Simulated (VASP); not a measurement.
V:

```
V
1.0
     3.02400    0.00000    0.00000
     0.00000    3.02400    0.00000
     0.00000    0.00000    3.02400
V
2
Direct
  0.00000 0.00000 0.00000
  0.50000 0.50000 0.50000
```

Base run:

| Item | Value |
| --- | --- |
| Program | VASP 6.6.1 |
| Functional | PBE |
| Potentials or basis | VASP PAW PBE potentials, release 64 (V_sv) |
| Cutoff | 500 eV |
| k mesh | 10 × 10 × 10 |
| Occupations | fermi-dirac, width 0.1 eV |
| Spin | collinear spin |
| Starting moments | [0.0, 2.0] μB |
| Hubbard terms | V d U = 4.3 eV |

Its results: pressure 23.2 GPa; net moment 1.68 μB per cell.

The run is repeated on the same cell with these changes: moments at the start from [0.0, 2.0] to [0.06, 0.06]. What comes out?

Pressure 7.4 GPa; net moment 0.00 μB per cell.

Caveats: the cell stands under pressure; the U is typed as a test and isn't derived for this compound.

Cost: of two timed runs behind this (PBE+U single point; inputs of 2 atoms), the shorter took 1.8 min of wall time and the longer 2.4 min, on one MPI rank of Intel Xeon 8259CL. Launch command: `mpirun -np 1 vasp_std > vasp.out`. The hosts were shared, so the times are rough.
